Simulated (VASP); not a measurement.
A run of VASP 6.6.1 is set up as follows.

Contents of INCAR:

```
SYSTEM = CoGe3
  PREC = Accurate
  ENCUT = 520
  EDIFF = 1E-7
  ISMEAR = 0
  SIGMA = 0.1
  LREAL = .False.
  LASPH = .True.
  NELM = 150
  ALGO = Normal
  ISIF = 2
  LWAVE = .False.
  LCHARG = .False.
  ISPIN = 2
  MAGMOM = 0.02 0.02 0.02 1.15
  LORBIT = 11
  NUPDOWN = 1.12
  LMAXMIX = 4
  GGA = PS
  NBANDS = 38
```

KPOINTS

```
regular mesh
0
Gamma
  10 10 10
  0 0 0
```

The input POSCAR:

```
CoGe3
1.0
    3.9257872121      0.0000000000      0.0000000000
    0.0000000000      3.9257872121      0.0000000000
    0.0000000000      0.0000000000      3.9257872121
Ge Co
3 1
Direct
    0.0000000000      0.5000000000      0.5000000000
    0.5000000000      0.0000000000      0.5000000000
    0.5000000000      0.5000000000      0.0000000000
    0.0000000000      0.0000000000      0.0000000000
```

Potentials or basis: VASP PAW PBE potentials, release 64 (Ge_d, Co).

The run is started by

```console
$ cat potpaw_PBE.64/Ge_d/POTCAR potpaw_PBE.64/Co/POTCAR > POTCAR
$ mpirun -np 1 vasp_std > vasp.out
```

Question: Estimate the pressure.

Answer: 1.3 GPa.

Caveat: the PAW data sets were made with another functional, which shifts forces and pressure a little; the total moment is fixed, so each spin has its own Fermi level and the state may be an excited one.

Timing: the PBEsol single point behind this (4 atoms in its input) took 4.8 min on one MPI rank of AMD EPYC 7R13 (Zen 3). The host was shared with other jobs, which can slow a run.
